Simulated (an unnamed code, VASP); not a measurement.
**Two plane-wave programs on Ti3Sn**

```
CELL_PARAMETERS angstrom
4.15693 0.00000 0.00000
0.00000 4.15693 0.00000
0.00000 0.00000 4.15693
ATOMIC_POSITIONS crystal
Ti 0.49471 0.51172 0.00429
Ti 0.48582 0.96032 0.51531
Ti 0.01794 0.47754 0.52614
Sn 0.99287 0.03963 0.01105
```

Alike in both runs: task single point; functional LDA; k mesh 4 × 4 × 4; occupations fermi-dirac, width 0.05 eV; no spin polarisation.

|  | VASP | unnamed code |
| --- | --- | --- |
| version | VASP 6.6.1 | unnamed code |
| potentials or method | VASP PAW LDA potentials, release 64 (Ti_sv, Sn_d) | plane waves, PAW |
| plane-wave cutoff (eV) | 520 | 420 |
| valence electrons in the cell | 50 | 50 |

The unnamed code gave:

| Property | Result |
| --- | --- |
| rms of the force components (eV/Å) | 0.691 |

Task: Estimate VASP's values.

Result: rms of the force components (eV/Å): 0.694.

LDA's correlation is that of Perdew and Zunger in VASP and of Perdew and Wang (1992) in the unnamed code. Atom by atom the forces differ by 0.004 eV/Å (rms over components).

The k mesh is coarse, so the values compare programs but aren't converged.
